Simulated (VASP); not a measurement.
# LiBe16 (a cell with a defect) in VASP: further runs, part 2 of 2

VASP 6.6.1. The steps go on from the part before.

### Step 3. Single point, PBE

Contents of INCAR:

```
PREC     = Accurate       # precision mode
ENCUT    = 520            # plane-wave cutoff, eV
EDIFF    = 1E-7           # SCF threshold, eV
ISMEAR   = 0              # smearing method
SIGMA    = 0.1            # smearing width, eV
LREAL    = Auto         
LASPH    = True           # aspherical terms in the spheres
NELM     = 100            # most SCF steps
ALGO     = Normal         # electronic algorithm
ISIF     = 2              # what is computed and relaxed
LWAVE    = False          # write WAVECAR
LCHARG   = False          # write CHGCAR
GGA      = PE             # functional
NBANDS   = 32             # bands
```

Contents of KPOINTS:

```
regular mesh
0
Gamma
  4 4 3
```

Contents of POSCAR:

```
LiBe16
1.0
   -2.2900000000     -3.9663960000      0.0000000000
    3.4350000000     -1.9831980000      0.0000000000
    0.0000000000      0.0000000000      7.1768600000
Be Li
16 1
Direct
    0.7815181671      0.4425847618     -0.0078084896
    0.5115423030      0.3497987135      0.2477746789
    0.7618131873      0.5275277539      0.4927932332
    0.5111441080      0.3497518760      0.7376508348
    0.5739373112      0.0418538964     -0.0064707975
    0.2545587446      0.9051530799      0.2469395267
    0.5095965967      0.0351349959      0.4929682123
    0.2544522653      0.9049092945      0.7387933374
    0.1888403753      0.2230810535     -0.0079606961
    0.0161420659      0.4056365274      0.2458315154
    0.2658230139      0.5491690338      0.4925024312
    0.0163996854      0.4056787049      0.7386813235
   -0.0239387329     -0.1631948465     -0.0065310259
    0.7406032148      0.8439882804      0.2483541376
    0.0072465529      0.0427662695      0.4928295187
    0.7409669518      0.8443555443      0.7381095234
    0.3758552298      0.6319121709      0.9927780460
```

Potentials or basis: VASP PAW PBE potentials, release 64 (Be, Li_sv).

Run with:

```bash
$ cat potpaw_PBE.64/Be/POTCAR potpaw_PBE.64/Li_sv/POTCAR > POTCAR
$ mpirun -np 1 vasp_std > vasp.out
```

OUTCAR:

```text
PREC = Accurate
   ENCUT = 520
   EDIFF = 1E-7
   ISMEAR = 0
   LREAL = Auto
   LASPH = True
   NELM = 100
   ISIF = 2
   GGA = PE

 ion  position               nearest neighbor table
   1  0.782  0.443  0.992-  13 1.80   5 1.85  17 2.00   9 2.06  12 2.12  10 2.12   4 2.24   2 2.24

   2  0.512  0.350  0.248-   6 2.12   7 2.16   3 2.21   5 2.21  14 2.22  11 2.23  17 2.23   1 2.24
                            14 2.26  10 2.28  10 2.32
   3  0.762  0.528  0.493-  14 2.16  16 2.17  12 2.17  10 2.18   2 2.21   4 2.21  15 2.23   7 2.27
                            11 2.27  11 2.31   7 2.32  15 2.33
   4  0.511  0.350  0.738-   8 2.12   7 2.15   3 2.21   5 2.22  16 2.23  11 2.23  17 2.23   1 2.24
                            16 2.26  12 2.28  12 2.32
   5  0.574  0.042  0.994-   1 1.85  17 1.86   9 1.90  13 2.01  14 2.13  16 2.14   2 2.21   4 2.22
[... 17 lines left out ...]
  14  0.741  0.844  0.248-  13 2.12   5 2.13  10 2.15   3 2.16   7 2.19   2 2.22   6 2.24   2 2.26
                            15 2.28   6 2.37
  15  0.007  0.043  0.493-   6 2.17   8 2.17   3 2.23  12 2.28  14 2.28   7 2.28  16 2.28  10 2.28
                            11 2.29   7 2.30  11 2.33   3 2.33
  16  0.741  0.844  0.738-  13 2.13   5 2.14  12 2.15   3 2.17   7 2.19   4 2.23   8 2.24   4 2.26
                            15 2.28   8 2.36
  17  0.376  0.632  0.993-   9 1.83   5 1.86  13 2.00   1 2.00   8 2.19   6 2.19   2 2.23   4 2.23

  LATTYP: Found a simple orthorhombic cell.
 ALAT       =     3.9663962620
 B/A-ratio  =     1.1547004875
 C/A-ratio  =     1.8094157835

  Lattice vectors:

 A1 = (  -3.4350000000,   1.9831980000,   0.0000000000)
 A2 = (  -2.2900000000,  -3.9663960000,   0.0000000000)
 A3 = (   0.0000000000,   0.0000000000,   7.1768600000)

Analysis of symmetry for initial positions (statically):
=====================================================================
 Subroutine PRICEL returns:
 Original cell was already a primitive cell.

 Routine SETGRP: Setting up the symmetry group for a
 simple orthorhombic supercell.

 Subroutine GETGRP returns: Found  1 space group operations
 (whereof  1 operations were pure point group operations)
 out of a pool of  8 trial point group operations.

The static configuration has the point symmetry C_1 .

Analysis of symmetry for dynamics (positions and initial velocities):
=====================================================================
 Subroutine PRICEL returns:
 Original cell was already a primitive cell.

 Routine SETGRP: Setting up the symmetry group for a
 simple orthorhombic supercell.

 Subroutine GETGRP returns: Found  1 space group operations
 (whereof  1 operations were pure point group operations)
 out of a pool of  8 trial point group operations.

The dynamic configuration has the point symmetry C_1 .

 Subroutine INISYM returns: Found  1 space group operations
 (whereof  1 operations are pure point group operations),
 and found     1 'primitive' translations

----------------------------------------------------------------------------------------

                                     Primitive cell

  volume of cell :     130.3755

  direct lattice vectors                    reciprocal lattice vectors
    -2.290000000 -3.966396000  0.000000000    -0.109170306 -0.189088533  0.000000000
     3.435000000 -1.983198000  0.000000000     0.218340611 -0.126059022  0.000000000
     0.000000000  0.000000000  7.176860000     0.000000000  0.000000000  0.139336702

  length of vectors
[... 95 lines left out ...]
   number of dos      NEDOS =    301   number of ions     NIONS =     17
   total plane-waves  NPLWV =  58320
   dimension x,y,z NGX =    36 NGY =   30 NGZ =   54
   dimension x,y,z NGXF=    72 NGYF=   60 NGZF=  108
   ions per type =              16   1
   NGX,Y,Z   is equivalent  to a cutoff of  13.07, 12.57, 12.51 a.u.
   NGXF,Y,Z  is equivalent  to a cutoff of  26.13, 25.15, 25.02 a.u.
 SYSTEM =  unknown system
   PREC   = accura    normal or accurate (medium, high low for compatibility)
   ISTART =      0    job   : 0-new  1-cont  2-samecut
   ICHARG =      2    charge: 1-file 2-atom 10-const
   ISPIN  =      1    spin polarized calculation?
   LNONCOLLINEAR =      F non collinear calculations
   LSORBIT =      F    spin-orbit coupling
   LASPH  =      T    aspherical Exc in radial PAW
   ENCUT  =  520.0 eV  38.22 Ry    6.18 a.u.   8.52  7.37 13.34*2*pi/ulx,y,z
   NELM   =    100;   NELMIN=  2; NELMDL= -5     # of ELM steps
   EDIFF  = 0.1E-06   stopping-criterion for ELM
   LREAL  =      T    real-space projection
   EDIFFG = 0.1E-05   stopping-criterion for IOM
   NSW    =      0    number of steps for IOM
   IBRION =     -1    ionic relax: 0-MD 1-quasi-New 2-CG
   NFREE  =      0    steps in history (QN), initial steepest desc. (CG)
   ISIF   =      2    stress and relaxation
   ISYM   =      2    0-nonsym 1-usesym 2-fastsym
   POTIM  = 0.5000    time-step for ionic-motion
   TEBEG  =    0.0;   TEEND  =   0.0 temperature during run
   PSTRESS=    0.0 pullay stress
   NELECT =      35.0000    total number of electrons
   NUPDOWN=      -1.0000    fix difference up-down
   EMIN   =  10.00;   EMAX   =-10.00  energy-range for DOS
   EFERMI =   0.00;   METHOD = LEGACY
   ISMEAR =     0;   SIGMA  =   0.10  broadening in eV -4-tet -1-fermi 0-gaus
   EFERMI_NEDOS =   21; number of points for ismear=-14 and -15
   IALGO  =     38    algorithm
   IMIX   =      4    mixing-type and parameters
     AMIX     =   0.40;   BMIX     =  1.00
     AMIX_MAG =   1.60;   BMIX_MAG =  1.00
  volume/ion in A,a.u.               =       7.67        51.75
  Fermi-wavevector in a.u.,A,eV,Ry     =   1.056085  1.995711 15.174786  1.115315
  Thomas-Fermi vector in A             =   2.191307
   LORBIT       =      0    0 simple, 1 ext, 2 COOP (PROOUT), +10 PAW based schemes
   GGA     = PE    functional components
   LHFCALC =     F    Hartree Fock is set to
   AEXX    =    0.0000 exact exchange contribution
   IVDW    =     0    specifies the selected vdW correction
   LEPSILON=     F    determine dielectric tensor
   LRPA    =     F    only Hartree local field effects (RPA)
 non-spin polarized calculation
 Gauss-broadening in eV      SIGMA  =   0.10
  energy-cutoff  :      520.00
  volume of cell :      130.38
 maximum number of plane-waves:      3529
 NGX is ok and might be reduce to    36

 number of electron      34.9999998 magnetization

 Free energy of the ion-electron system (eV)
  ---------------------------------------------------
  ext. energy  EPLUGINS =         0.00000000
  ---------------------------------------------------
  free energy    TOTEN  =       -57.51285823 eV

  energy without entropy =      -57.49434540  energy(sigma->0) =      -57.50360182

 E-fermi :   7.2738     XC(G=0): -10.6558

 val. band max:        7.2669361932   @ k =   0.0000   0.5000   0.3333
 cond. band min:       7.2937681458   @ k =  -0.2500   0.2500   0.0000
 fundamental gap:      0.0268319526
 Fermi energy:         7.2737578823

 k-point     1 :       0.0000    0.0000    0.0000
  band No.  band energies     occupation
      1     -38.8807      2.00000
      2      -4.0519      2.00000
      3      -2.1116      2.00000
      4      -1.8825      2.00000
      5       0.9818      2.00000
      6       1.1274      2.00000
[... 757 lines left out ...]
     28      13.3217      0.00000
     29      13.4237      0.00000

 [... further k-points ...]

 [bands above 29 left out]

------------------------ aborting loop because EDIFF is reached ----------------------------------------

  FORCE on cell =-STRESS in cart. coord.  units (eV):
  Direction    XX          YY          ZZ          XY          YZ          ZX
  --------------------------------------------------------------------------------------
  -------------------------------------------------------------------------------------
  Total       10.4996546     15.3622960      2.5210685     -5.2729064      0.0059585     -0.0101175
  in kB      129.0296659    188.7863927     30.9812693    -64.7984505      0.0732236     -0.1243334
  external PRESSURE =     116.2657759 kB  Pullay stress =       0.0000000 kB

 VOLUME and BASIS-vectors are now :
 -----------------------------------------------------------------------------
  energy-cutoff  :      520.00
  volume of cell :      130.38
      direct lattice vectors                 reciprocal lattice vectors
    -2.290000000 -3.966396000  0.000000000    -0.109170306 -0.189088533  0.000000000
     3.435000000 -1.983198000  0.000000000     0.218340611 -0.126059022  0.000000000
     0.000000000  0.000000000  7.176860000     0.000000000  0.000000000  0.139336702

 POSITION                                       TOTAL-FORCE (eV/Angst)
 -----------------------------------------------------------------------------------
     -0.26940     -3.97754      7.12082        -0.007962     -0.004194      0.000070
      0.03013     -2.72270      1.77824         0.001352      0.001403      0.012782
      0.06751     -4.06784      3.53671         0.001664      0.001977     -0.002919
      0.03088     -2.72103      5.29402         0.000827     -0.004075      0.000196
     -1.17055     -2.35947      7.13042         0.005732     -0.003821     -0.011703
      2.52626     -2.80478      1.77225         0.001280      0.001061      0.000392
[... 9 lines left out ...]
      1.20355     -4.61349      5.29731         0.002650     -0.001836     -0.003843
      1.30991     -2.74400      7.12503         0.004769     -0.002451      0.007334
 -----------------------------------------------------------------------------------
    total drift:                                0.000530      0.001500      0.004753

  FREE ENERGIE OF THE ION-ELECTRON SYSTEM (eV)
  ---------------------------------------------------
  free  energy   TOTEN  =       -57.5128582324 eV

  energy  without entropy=      -57.4943454003  energy(sigma->0) =      -57.50360182
```

Run time: 94 s. Hardware: 1 thread of Intel Xeon 6975P-C (Granite Rapids), shared host; peak memory 0.25 GiB.

Results:

* Free energy: -57.5129 eV
* Largest force: 0.014 eV/Å
* Band gap on the k mesh: zero (an odd number of electrons rules out a gap without spin polarisation)

Forces in eV/Å, atoms in the order of the input:
```
Be  -0.008 -0.004  0.000
Be   0.001  0.001  0.013
Be   0.002  0.002 -0.003
Be   0.001 -0.004  0.000
Be   0.006 -0.004 -0.012
Be   0.001  0.001  0.000
Be  -0.002 -0.005 -0.001
Be  -0.003  0.004 -0.013
Be  -0.007  0.009  0.004
Be  -0.004  0.000  0.009
Be  -0.002 -0.003  0.001
Be  -0.002  0.003  0.000
Be   0.008  0.005  0.001
Be   0.001 -0.006  0.001
Be  -0.001  0.005 -0.004
Be   0.003 -0.002 -0.004
Li   0.005 -0.002  0.007
```

Caveat: the k points lie up to 0.40 Å⁻¹ apart, too coarse for converged energies and pressures of a metal; the cutoff is under 1.25 times the usual one of these potentials, so pressure, stress and relaxed cells hold a basis-set (Pulay) error.

The gap in the log of VASP goes by the Fermi energy; the results here count the filled bands.